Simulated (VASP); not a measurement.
# SiRu (Pm-3m) in VASP: a series of runs, part 2 of 2

VASP 6.6.1. Earlier steps stand in the parts before.

### 4 Single point, r2SCAN (Rh replaced by Ru, lengths x 1.009, strained)

The input, POSCAR:

```
SiRu
1.0
    3.1221514575      0.0000000000      0.0000000000
    0.0000000000      3.1221514575      0.0000000000
    0.0000000000      0.0000000000      3.1221514575
Si Ru
1 1
Direct
    0.5000000000      0.5000000000      0.5000000000
    0.0000000000      0.0000000000      0.0000000000
```

The input, INCAR.step1:

```
SYSTEM = SiRu
PREC = Accurate
ENCUT = 550
ISMEAR = 0
SIGMA = 0.1
LREAL = .False.
LASPH = .True.
NELM = 120
NBANDS = 16
GGA = PE
ALGO = Normal
EDIFF = 1E-5
LWAVE = .True.
LCHARG = .False.
GGA_COMPAT = .False.
```

The input, INCAR.step2:

```
SYSTEM = SiRu
PREC = Accurate
ENCUT = 550
EDIFF = 1E-6
ISMEAR = 0
SIGMA = 0.1
LREAL = .False.
LASPH = .True.
NELM = 120
ALGO = Normal
ISIF = 2
LWAVE = .False.
LCHARG = .False.
METAGGA = R2SCAN
LMIXTAU = .True.
NBANDS = 16
ISTART = 1
GGA_COMPAT = .False.
```

The input, KPOINTS:

```
Automatic mesh
0
Gamma
  14 14 14
  0 0 0
```

Potentials or basis: VASP PAW PBE potentials, release 64 (Si, Ru_pv).

On the command line:

```sh
$ cat potpaw_PBE.64/Si/POTCAR potpaw_PBE.64/Ru_pv/POTCAR > POTCAR
$ cp INCAR.step1 INCAR
$ mpirun -np 1 vasp_std > vasp.out
$ cp INCAR.step2 INCAR
$ mpirun -np 1 vasp_std > vasp.out
```

OUTCAR:

```text
SYSTEM = SiRu
   PREC = Accurate
   ENCUT = 550
   EDIFF = 1E-6
   ISMEAR = 0
   LREAL = .False.
   LASPH = .True.
   NELM = 120
   ISIF = 2
   METAGGA = R2SCAN
   ISTART = 1

 ion  position               nearest neighbor table
   1  0.500  0.500  0.500-   2 2.70   2 2.70   2 2.70   2 2.70   2 2.70   2 2.70   2 2.70   2 2.70

   2  0.000  0.000  0.000-   1 2.70   1 2.70   1 2.70   1 2.70   1 2.70   1 2.70   1 2.70   1 2.70

  LATTYP: Found a simple cubic cell.
 ALAT       =     3.1221514575

  Lattice vectors:

 A1 = (   3.1221514575,   0.0000000000,   0.0000000000)
 A2 = (   0.0000000000,   3.1221514575,   0.0000000000)
 A3 = (   0.0000000000,   0.0000000000,   3.1221514575)

Analysis of symmetry for initial positions (statically):
=====================================================================
 Subroutine PRICEL returns:
 Original cell was already a primitive cell.

 Routine SETGRP: Setting up the symmetry group for a
 simple cubic supercell.

 Subroutine GETGRP returns: Found 48 space group operations
 (whereof 48 operations were pure point group operations)
 out of a pool of 48 trial point group operations.

The static configuration has the point symmetry O_h .

Analysis of symmetry for dynamics (positions and initial velocities):
=====================================================================
 Subroutine PRICEL returns:
 Original cell was already a primitive cell.

 Routine SETGRP: Setting up the symmetry group for a
 simple cubic supercell.

 Subroutine GETGRP returns: Found 48 space group operations
 (whereof 48 operations were pure point group operations)
 out of a pool of 48 trial point group operations.

The dynamic configuration has the point symmetry O_h .

 Subroutine INISYM returns: Found 48 space group operations
 (whereof 48 operations are pure point group operations),
 and found     1 'primitive' translations

----------------------------------------------------------------------------------------

[... 107 lines left out ...]
   ISMEAR =     0;   SIGMA  =   0.10  broadening in eV -4-tet -1-fermi 0-gaus
   EFERMI_NEDOS =   21; number of points for ismear=-14 and -15
   IALGO  =     38    algorithm
   IMIX   =      4    mixing-type and parameters
     AMIX     =   0.40;   BMIX     =  1.00
     AMIX_MAG =   1.60;   BMIX_MAG =  1.00
  volume/ion in A,a.u.               =      15.22       102.69
  Fermi-wavevector in a.u.,A,eV,Ry     =   1.374184  2.596832 25.693009  1.888383
  Thomas-Fermi vector in A             =   2.499634
   LORBIT       =      0    0 simple, 1 ext, 2 COOP (PROOUT), +10 PAW based schemes
   METAGGA = R2SCAN    functional components
   LHFCALC =     F    Hartree Fock is set to
   AEXX    =    0.0000 exact exchange contribution
   IVDW    =     0    specifies the selected vdW correction
   LEPSILON=     F    determine dielectric tensor
   LRPA    =     F    only Hartree local field effects (RPA)
 non-spin polarized calculation
 Gauss-broadening in eV      SIGMA  =   0.10
  energy-cutoff  :      550.00
  volume of cell :       30.43
 maximum number of plane-waves:       912
 NGX is ok and might be reduce to    24
   NGX = 11   NGY = 11   NGZ = 11

 number of electron      17.9999995 magnetization

 Free energy of the ion-electron system (eV)
  ---------------------------------------------------
  ext. energy  EPLUGINS =         0.00000000
  ---------------------------------------------------
  free energy    TOTEN  =       -34.73745891 eV

  energy without entropy =      -34.73541535  energy(sigma->0) =      -34.73643713

 E-fermi :  10.1191     XC(G=0): -13.1904

 val. band max:       10.0754581862   @ k =   0.4286   0.4286   0.3571
 cond. band min:      10.1350054673   @ k =   0.4286   0.3571   0.3571
 fundamental gap:      0.0595472812
 Fermi energy:        10.1190668230

 k-point     1 :       0.0000    0.0000    0.0000
  band No.  band energies     occupation
      1     -33.8311      2.00000
      2     -33.8311      2.00000
      3     -33.8311      2.00000
      4      -2.0962      2.00000
      5       6.2398      2.00000
      6       6.2398      2.00000
[... 433 lines left out ...]
      3     -33.8163      2.00000
      4       0.4375      2.00000
      5       4.6873      2.00000
      6       6.6348      2.00000
[... 8 lines left out ...]
     15      19.4192      0.00000
     16      21.8865      0.00000

 [... further k-points ...]
[... 5 lines left out ...]
  --------------------------------------------------------------------------------------
  -------------------------------------------------------------------------------------
  Total       -6.6237595     -6.6237595     -6.6237595      0.0000000      0.0000000     -0.0000000
  in kB     -348.7010335   -348.7010335   -348.7010335      0.0000000      0.0000000     -0.0000000
  external PRESSURE =    -348.7010335 kB  Pullay stress =       0.0000000 kB

 VOLUME and BASIS-vectors are now :
 -----------------------------------------------------------------------------
  energy-cutoff  :      550.00
  volume of cell :       30.43
      direct lattice vectors                 reciprocal lattice vectors
     3.122151457  0.000000000  0.000000000     0.320291957  0.000000000  0.000000000
     0.000000000  3.122151457  0.000000000     0.000000000  0.320291957  0.000000000
     0.000000000  0.000000000  3.122151457     0.000000000  0.000000000  0.320291957

 POSITION                                       TOTAL-FORCE (eV/Angst)
 -----------------------------------------------------------------------------------
      1.56108      1.56108      1.56108         0.000000      0.000000      0.000000
      0.00000      0.00000      0.00000         0.000000      0.000000      0.000000
 -----------------------------------------------------------------------------------
    total drift:                                0.000000      0.000000      0.000000

  FREE ENERGIE OF THE ION-ELECTRON SYSTEM (eV)
  ---------------------------------------------------
  free  energy   TOTEN  =       -34.7374589140 eV

  energy  without entropy=      -34.7354153526  energy(sigma->0) =      -34.73643713
```

OUTCAR.step1:

```text
SYSTEM = SiRu
   PREC = Accurate
   ENCUT = 550
   ISMEAR = 0
   LREAL = .False.
   LASPH = .True.
[... 679 lines left out ...]
      1.56108      1.56108      1.56108         0.000000      0.000000      0.000000
      0.00000      0.00000      0.00000         0.000000      0.000000      0.000000
 -----------------------------------------------------------------------------------
    total drift:                               -0.000000      0.000000      0.000000

  FREE ENERGIE OF THE ION-ELECTRON SYSTEM (eV)
  ---------------------------------------------------
  free  energy   TOTEN  =       -15.3357873460 eV

  energy  without entropy=      -15.3329167533  energy(sigma->0) =      -15.33435205
```

OSZICAR.step1:

```text
N       E                     dE             d eps       ncg     rms          rms(c)
DAV:   1     0.123310430268E+03    0.12331E+03   -0.10294E+04  3848   0.113E+03
DAV:   2    -0.138734184152E+02   -0.13718E+03   -0.13186E+03  4416   0.303E+02
DAV:   3    -0.159965130824E+02   -0.21231E+01   -0.21128E+01  4856   0.390E+01
DAV:   4    -0.160094095695E+02   -0.12896E-01   -0.12891E-01  4728   0.322E+00
DAV:   5    -0.160096563552E+02   -0.24679E-03   -0.24677E-03  5256   0.340E-01    0.105E+01
DAV:   6    -0.155847322711E+02    0.42492E+00   -0.33835E+00  4152   0.183E+01    0.353E+00
DAV:   7    -0.153572144646E+02    0.22752E+00   -0.57648E-01  3928   0.764E+00    0.229E+00
DAV:   8    -0.153357610400E+02    0.21453E-01   -0.63484E-02  4520   0.189E+00    0.352E-01
DAV:   9    -0.153357926845E+02   -0.31644E-04   -0.11834E-03  5112   0.218E-01    0.259E-01
DAV:  10    -0.153358009705E+02   -0.82860E-05   -0.30821E-04  4272   0.182E-01    0.261E-02
DAV:  11    -0.153357879519E+02    0.13019E-04   -0.27431E-05  4432   0.527E-02    0.133E-02
DAV:  12    -0.153357873460E+02    0.60591E-06   -0.47045E-07  3096   0.585E-03
   1 F= -.15335787E+02 E0= -.15334352E+02  d E =-.287059E-02
```

Wall time 41 s (1 thread of Intel Xeon 6975P-C (Granite Rapids), shared host); peak memory 0.19 GiB.

Results:

```yaml
Free_energy: -34.7375 eV
Pressure: -34.9 GPa
Band_gap_on_the_k_mesh: zero (band 9 reaches 10.74 eV, above the bottom of band 10 at 9.60 eV)
```

Caveat: the cell differs from its parent crystal (Rh replaced by Ru, lengths x 1.009, strained); the PAW data sets were made with another functional, which shifts forces and pressure a little.

### 5 Overview

| level | k mesh | cutoff (eV) | gap on the mesh (eV) | pressure (GPa) |
| --- | --- | --- | --- | --- |
| r2SCAN | 6 × 6 × 6 | 550 | none | -33.9 |
| revPBE | 14 × 14 × 14 | 500 | none | -28.4 |
| r2SCAN | 14 × 14 × 14 | 550 | none | -34.9 |

Alike in all rows: task single point; potentials or basis VASP PAW PBE potentials, release 64 (Si, Ru_pv); no spin polarisation; cell as given; smearing gaussian 0.1 eV.

Caveats: the PAW data sets were made with another functional, which shifts forces and pressure a little.

Absolute energies hang on the potentials; compare differences alone.
